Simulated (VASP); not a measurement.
# B17BrN17 (a cell with a defect) in VASP: notebook

B17BrN17 (a cell with a defect) is run at these levels: PBE; tasks: single point.

Everything below comes from runs of VASP 6.6.1. Logs are shortened: lines on timing, memory, paths and dates and some standing lists are left out, and cuts for length are marked.

**1. The cell of the first run**

The cell holds a defect, 35 atoms: a = 7.465 Å, b = 7.465 Å, c = 6.495 Å, α = 90.00°, β = 90.00°, γ = 120.00°.

**2. Single point, PBE**

File INCAR:

```
PREC = Accurate ; ENCUT = 520
EDIFF = 1E-6 ; ISMEAR = 0
SIGMA = 0.01 ; LREAL = Auto
LASPH = T ; NELM = 120
ALGO = Normal ; ISIF = 2
LWAVE = F ; LCHARG = T
GGA = PE ; LELF = T
LVHAR = T ; NBANDS = 94
NELECT = 144.0 ; GGA_COMPAT = F
ISYM = -1
```

File KPOINTS:

```
explicit points
1
Reciprocal
  0.25000000   0.25000000   0.25000000 1
```

File POSCAR:

```
B17BrN17
1.0
    7.4650312800      0.0000000000      0.0000000000
   -3.7325156400      6.4649067300      0.0000000000
    0.0000000000      0.0000000000      6.4954828800
B N Br
17 17 1
Direct
    0.1213953007      0.2074486271      0.2380129606
    0.1826221427      0.1150542695      0.7537977726
    0.1208008634      0.5375976491      0.2481086596
    0.2151345919      0.4676280871      0.8201248394
    0.1201848377      0.8720387879      0.2319710830
    0.2133855900      0.7935576045      0.7439105200
    0.4557420012      0.2086567315      0.2120206183
    0.5632599282      0.1176862148      0.7204107327
    0.4510317613      0.5450854615      0.1487407743
    0.4555216569      0.8720312920      0.2449101354
    0.5397525393      0.7879657575      0.8196079675
    0.7875024681      0.2059873715      0.2514116184
    0.8752740158      0.1197146058      0.7926520233
    0.7843562978      0.5376082482      0.2210079536
    0.8867695479      0.4663176429      0.7493334399
    0.7855089101      0.8713109399      0.2469232821
    0.8719537062      0.7800099971      0.7761553520
    0.0968943233      0.2374228042      0.8107512214
    0.2310532703      0.0946302478      0.2156924121
    0.1111199192      0.5722792158      0.7467221658
    0.2305916814      0.4273111275      0.2376720333
    0.0982851654      0.9011685562      0.7506013018
    0.2315509222      0.7617175253      0.2413921303
    0.5648882139      0.0960114996      0.2411231158
    0.4180900227      0.5842932518      0.9055484674
    0.5656163519      0.4276592797      0.1882404028
    0.4375514137      0.9027538261      0.7482987816
    0.5658653067      0.7624541645      0.2423559051
    0.7748701085      0.2358000252      0.7539756491
    0.8984978691      0.0951071778      0.2614624737
    0.7794896547      0.5699931307      0.7613302688
    0.8968693663      0.4283079561      0.2478436929
    0.7638299175      0.8978044536      0.8029378080
    0.8979923314      0.7614788026      0.2339772539
    0.4511924493      0.2936632278      0.6409751835
```

Potentials or basis: VASP PAW PBE potentials, release 64 (B, N, Br).

On the command line:

```sh
$ cat potpaw_PBE.64/B/POTCAR potpaw_PBE.64/N/POTCAR potpaw_PBE.64/Br/POTCAR > POTCAR
$ mpirun -np 1 vasp_std > vasp.out
```

OUTCAR:

```text
PREC = Accurate
   ENCUT = 520
   EDIFF = 1E-6
   ISMEAR = 0
   LREAL = Auto
   LASPH = T
   NELM = 120
   ISIF = 2
   GGA = PE
   NELECT = 144.0
   ISYM = -1

 ion  position               nearest neighbor table
   1  0.121  0.207  0.238-  21 1.42  19 1.45  30 1.45
   2  0.183  0.115  0.754-  22 1.39  18 1.40  35 1.91
   3  0.121  0.538  0.248-  21 1.42  32 1.45  23 1.45
   4  0.215  0.468  0.820-  25 1.43  20 1.43  18 1.49
   5  0.120  0.872  0.232-  23 1.43  34 1.44  19 1.44
   6  0.213  0.794  0.744-  20 1.43  22 1.44  27 1.45
   7  0.456  0.209  0.212-  26 1.42  24 1.45  19 1.45
   8  0.563  0.118  0.720-  29 1.39  27 1.41  35 1.95
   9  0.451  0.545  0.149-  26 1.52  28 1.53  21 1.54  25 1.65
  10  0.456  0.872  0.245-  28 1.42  23 1.45  24 1.45
  11  0.540  0.788  0.820-  25 1.44  33 1.45  27 1.48
  12  0.788  0.206  0.251-  30 1.44  32 1.44  24 1.44
  13  0.875  0.120  0.793-  29 1.42  33 1.44  18 1.44
  14  0.784  0.538  0.221-  26 1.43  32 1.44  34 1.45
  15  0.887  0.466  0.749-  31 1.37  20 1.45  29 1.49
[... 13 lines left out ...]
  29  0.775  0.236  0.754-   8 1.39  13 1.42  15 1.49
  30  0.898  0.095  0.261-  12 1.44   1 1.45  16 1.45
  31  0.779  0.570  0.761-  17 1.36  15 1.37
  32  0.897  0.428  0.248-  12 1.44  14 1.44   3 1.45
  33  0.764  0.898  0.803-  13 1.44  11 1.45  17 1.47
  34  0.898  0.761  0.234-   5 1.44  16 1.44  14 1.45
  35  0.451  0.294  0.641-   2 1.91   8 1.95

IMPORTANT INFORMATION: All symmetrisations will be switched off!
NOSYMM: (Re-)initialisation of all symmetry stuff for point group C_1.

----------------------------------------------------------------------------------------

                                     Primitive cell

  volume of cell :     313.4768

  direct lattice vectors                    reciprocal lattice vectors
     7.465031280  0.000000000  0.000000000     0.133957912  0.077340636  0.000000000
    -3.732515640  6.464906730  0.000000000     0.000000000  0.154681273  0.000000000
     0.000000000  0.000000000  6.495482880     0.000000000  0.000000000  0.153953142

  length of vectors
     7.465031280  7.465031281  6.495482880     0.154681273  0.154681273  0.153953142

  position of ions in fractional coordinates (direct lattice)
     0.121395301  0.207448627  0.238012961
     0.182622143  0.115054269  0.753797773
     0.120800863  0.537597649  0.248108660
     0.215134592  0.467628087  0.820124839
     0.120184838  0.872038788  0.231971083
     0.213385590  0.793557605  0.743910520
[... 27 lines left out ...]
     0.897992331  0.761478803  0.233977254
     0.451192449  0.293663228  0.640975183
[... 73 lines left out ...]
   NFREE  =      0    steps in history (QN), initial steepest desc. (CG)
   ISIF   =      2    stress and relaxation
   ISYM   =     -1    0-nonsym 1-usesym 2-fastsym
   POTIM  = 0.5000    time-step for ionic-motion
   TEBEG  =    0.0;   TEEND  =   0.0 temperature during run
   PSTRESS=    0.0 pullay stress
   NELECT =     144.0000    total number of electrons
   NUPDOWN=      -1.0000    fix difference up-down
   EMIN   =  10.00;   EMAX   =-10.00  energy-range for DOS
   EFERMI =   0.00;   METHOD = LEGACY
   ISMEAR =     0;   SIGMA  =   0.01  broadening in eV -4-tet -1-fermi 0-gaus
   EFERMI_NEDOS =   21; number of points for ismear=-14 and -15
   IALGO  =     38    algorithm
   IMIX   =      4    mixing-type and parameters
     AMIX     =   0.40;   BMIX     =  1.00
     AMIX_MAG =   1.60;   BMIX_MAG =  1.00
  volume/ion in A,a.u.               =       8.96        60.44
  Fermi-wavevector in a.u.,A,eV,Ry     =   1.263166  2.387038 21.709310  1.595589
  Thomas-Fermi vector in A             =   2.396537
   LORBIT       =      0    0 simple, 1 ext, 2 COOP (PROOUT), +10 PAW based schemes
   GGA     = PE    functional components
   LHFCALC =     F    Hartree Fock is set to
   AEXX    =    0.0000 exact exchange contribution
   IVDW    =     0    specifies the selected vdW correction
   LEPSILON=     F    determine dielectric tensor
   LRPA    =     F    only Hartree local field effects (RPA)
 non-spin polarized calculation
 Gauss-broadening in eV      SIGMA  =   0.01
  energy-cutoff  :      520.00
  volume of cell :      313.48
 maximum number of plane-waves:      8452
 NGX is ok and might be reduce to    56

 number of electron     143.9999999 magnetization

 Free energy of the ion-electron system (eV)
  ---------------------------------------------------
  ext. energy  EPLUGINS =         0.00000000
  ---------------------------------------------------
  free energy    TOTEN  =      -288.59817765 eV

  energy without entropy =     -288.59817765  energy(sigma->0) =     -288.59817765

 E-fermi :   3.8746     XC(G=0): -10.3796

 val. band max:        3.8134510908   @ k =   0.2500   0.2500   0.2500
 cond. band min:       6.7078919896   @ k =   0.2500   0.2500   0.2500
 fundamental gap:      2.8944408988
 Fermi energy:         3.8745557370

 k-point     1 :       0.2500    0.2500    0.2500
  band No.  band energies     occupation
      1     -14.9203      2.00000
      2     -14.4626      2.00000
      3     -14.3579      2.00000
      4     -14.1163      2.00000
      5     -13.9229      2.00000
      6     -13.6997      2.00000
[... 76 lines left out ...]
     83       9.5641      0.00000
     84       9.7884      0.00000
 [bands above 84 left out]

------------------------ aborting loop because EDIFF is reached ----------------------------------------

  FORCE on cell =-STRESS in cart. coord.  units (eV):
  Direction    XX          YY          ZZ          XY          YZ          ZX
  --------------------------------------------------------------------------------------
  -------------------------------------------------------------------------------------
  Total       37.8169270     28.8127306     18.4040667      5.3483685      0.6011768     -0.6324919
  in kB      193.2820307    147.2616505     94.0630471     27.3354714      3.0726099     -3.2326614
  external PRESSURE =     144.8689094 kB  Pullay stress =       0.0000000 kB

 VOLUME and BASIS-vectors are now :
 -----------------------------------------------------------------------------
  energy-cutoff  :      520.00
  volume of cell :      313.48
      direct lattice vectors                 reciprocal lattice vectors
     7.465031280  0.000000000  0.000000000     0.133957912  0.077340636  0.000000000
    -3.732515640  6.464906730  0.000000000     0.000000000  0.154681273  0.000000000
     0.000000000  0.000000000  6.495482880     0.000000000  0.000000000  0.153953142

 POSITION                                       TOTAL-FORCE (eV/Angst)
 -----------------------------------------------------------------------------------
      0.13191      1.34114      1.54601         0.003558     -0.001447      0.000334
      0.93384      0.74382      4.89628         0.020892      0.008820      0.000289
     -1.10481      3.47552      1.61159         0.002502      0.003459      0.004055
     -0.13944      3.02317      5.32711         0.006756     -0.018643     -0.002576
     -2.35771      5.63765      1.50676         0.001930      0.001695     -0.004168
     -1.36904      5.13028      4.83206        -0.001201      0.002149     -0.007656
[... 27 lines left out ...]
      3.86131      4.92289      1.51980        -0.002589     -0.000748     -0.000425
      2.27206      1.89851      4.16344        -0.001473      0.008155      0.001444
 -----------------------------------------------------------------------------------
    total drift:                                0.007098     -0.005164      0.003061

  FREE ENERGIE OF THE ION-ELECTRON SYSTEM (eV)
  ---------------------------------------------------
  free  energy   TOTEN  =      -288.5981776456 eV

  energy  without entropy=     -288.5981776456  energy(sigma->0) =     -288.59817765
```

OSZICAR:

```text
N       E                     dE             d eps       ncg     rms          rms(c)
DAV:   1     0.758483148180E+03    0.75848E+03   -0.73948E+04   188   0.144E+03
DAV:   2    -0.253617074644E+03   -0.10121E+04   -0.95845E+03   234   0.334E+02
DAV:   3    -0.321767222480E+03   -0.68150E+02   -0.67467E+02   224   0.889E+01
DAV:   4    -0.323110233955E+03   -0.13430E+01   -0.13390E+01   224   0.130E+01
DAV:   5    -0.323146592612E+03   -0.36359E-01   -0.36310E-01   224   0.199E+00    0.355E+01
DAV:   6    -0.291721856000E+03    0.31425E+02   -0.87610E+01   208   0.298E+01    0.168E+01
DAV:   7    -0.289277728041E+03    0.24441E+01   -0.69363E+00   216   0.905E+00    0.110E+01
DAV:   8    -0.288585876741E+03    0.69185E+00   -0.20675E+00   208   0.510E+00    0.160E+00
DAV:   9    -0.288593242542E+03   -0.73658E-02   -0.21173E-01   216   0.178E+00    0.896E-01
DAV:  10    -0.288595422140E+03   -0.21796E-02   -0.25815E-02   216   0.619E-01    0.430E-01
DAV:  11    -0.288597268114E+03   -0.18460E-02   -0.70689E-03   216   0.326E-01    0.175E-01
DAV:  12    -0.288597989878E+03   -0.72176E-03   -0.12870E-03   208   0.146E-01    0.997E-02
DAV:  13    -0.288598115160E+03   -0.12528E-03   -0.22980E-04   216   0.606E-02    0.428E-02
DAV:  14    -0.288598168492E+03   -0.53332E-04   -0.65614E-05   208   0.313E-02    0.138E-02
DAV:  15    -0.288598174112E+03   -0.56200E-05   -0.70218E-06   224   0.110E-02    0.639E-03
DAV:  16    -0.288598177434E+03   -0.33217E-05   -0.37660E-06   176   0.766E-03    0.132E-03
DAV:  17    -0.288598177646E+03   -0.21203E-06   -0.46209E-07   136   0.269E-03
   1 F= -.28859818E+03 E0= -.28859818E+03  d E =-.343427E-18
```

Wall time 2.5 min (1 thread of Intel Xeon 8259CL, shared host); peak memory 0.37 GiB.

What came out:

```yaml
Free_energy: -288.5982 eV
Largest_force: 0.033 eV/Å
```

Forces on the atoms (eV/Å):
```
B    0.004 -0.001  0.000
B    0.021  0.009  0.000
B    0.003  0.003  0.004
B    0.007 -0.019 -0.003
B    0.002  0.002 -0.004
B   -0.001  0.002 -0.008
B    0.000 -0.003 -0.003
B   -0.019  0.011 -0.009
B    0.009 -0.004 -0.010
B   -0.004  0.000  0.005
B    0.004 -0.004  0.000
B    0.002  0.001  0.003
B   -0.002  0.009  0.007
B    0.000  0.002 -0.003
B   -0.010 -0.026 -0.003
B    0.003 -0.004  0.004
B   -0.030 -0.012  0.007
N    0.004  0.013  0.004
N   -0.001  0.001 -0.006
N   -0.006 -0.001 -0.001
N    0.003  0.001  0.004
N    0.009  0.005 -0.001
N    0.000  0.000  0.001
N   -0.003 -0.001  0.000
N    0.012 -0.007  0.019
N   -0.005  0.006 -0.001
N   -0.002  0.002 -0.001
N    0.002 -0.003 -0.004
N    0.000  0.012  0.000
N    0.000 -0.003  0.002
N   -0.003  0.006 -0.006
N   -0.001  0.002  0.001
N    0.008 -0.003  0.001
N   -0.003 -0.001  0.000
Br  -0.001  0.008  0.001
```

Levels at points of the mesh, in eV from the Fermi level:
| k point | band 68 | band 69 | band 70 | band 71 | band 72 | band 73 | band 74 | band 75 | band 76 | band 77 |
| --- | --- | --- | --- | --- | --- | --- | --- | --- | --- | --- |
| (0.25, 0.25, 0.25) | -1.49 | -1.16 | -0.98 | -0.64 | -0.06 | 2.83 | 3.18 | 3.71 | 4.00 | 4.15 |

Caveat: the cell carries a net charge on a neutralising background, which shifts energy and pressure; the cell is charged against a uniform background, so pressure and absolute levels hang on convention.

**3. Single point, PBE**

File INCAR:

```
SYSTEM = B17BrN17
PREC = Accurate
ENCUT = 520
EDIFF = 1E-6
ISMEAR = -1
SIGMA = 0.01
LREAL = Auto
LASPH = .TRUE.
NELM = 120
ALGO = Normal
ISIF = 2
LWAVE = .FALSE.
LCHARG = .FALSE.
GGA = PE
NELECT = 144.0
NBANDS = 94
GGA_COMPAT = .FALSE.
ISYM = -1
```

KPOINTS is that of step 2.

POSCAR, as its differences from that of step 2:

```diff
@@ -2,5 +2,5 @@
 1.0
-    7.4650312800      0.0000000000      0.0000000000
-   -3.7325156400      6.4649067300      0.0000000000
-    0.0000000000      0.0000000000      6.4954828800
+    7.4650312844      0.0000000000      0.0000000000
+   -3.7325156422      6.4649067324      0.0000000000
+    0.0000000000      0.0000000000      6.4954828762
 B N Br
```

Potentials or basis: VASP PAW PBE potentials, release 64 (B, N, Br).

On the command line:

```sh
$ cat potpaw_PBE.64/B/POTCAR potpaw_PBE.64/N/POTCAR potpaw_PBE.64/Br/POTCAR > POTCAR
$ mpirun -np 1 vasp_std > vasp.out
```

Wall time 2 min (1 thread of Intel Xeon 8259CL, shared host); peak memory 0.38 GiB.

Results (log left out):

- Free energy: -288.5982 eV
- Largest force: 0.033 eV/Å

Forces on the atoms (eV/Å):
```
B    0.004 -0.001  0.000
B    0.021  0.009  0.000
B    0.003  0.003  0.004
B    0.007 -0.019 -0.003
B    0.002  0.002 -0.004
B   -0.001  0.002 -0.008
B    0.000 -0.003 -0.003
B   -0.019  0.011 -0.009
B    0.009 -0.004 -0.010
B   -0.004  0.000  0.005
B    0.004 -0.004  0.000
B    0.002  0.001  0.003
B   -0.002  0.009  0.007
B    0.000  0.002 -0.003
B   -0.010 -0.026 -0.003
B    0.003 -0.004  0.004
B   -0.030 -0.012  0.007
N    0.004  0.013  0.004
N   -0.001  0.001 -0.006
N   -0.006 -0.001 -0.001
N    0.003  0.001  0.004
N    0.009  0.005 -0.001
N    0.000  0.000  0.001
N   -0.003 -0.001  0.000
N    0.012 -0.007  0.019
N   -0.005  0.006 -0.001
N   -0.002  0.002 -0.001
N    0.002 -0.003 -0.004
N    0.000  0.012  0.000
N    0.000 -0.003  0.002
N   -0.003  0.006 -0.006
N   -0.001  0.002  0.001
N    0.008 -0.003  0.001
N   -0.003 -0.001  0.000
Br  -0.001  0.008  0.001
```

Levels at points of the mesh, in eV from the Fermi level:
```tsv
k point	band 70	band 71	band 72	band 73	band 74	band 75
(0.25, 0.25, 0.25)	-1.17	-0.83	-0.25	2.64	2.99	3.52
```

Caveat: the cell carries a net charge on a neutralising background, which shifts energy and pressure; the cell is charged against a uniform background, so pressure and absolute levels hang on convention.
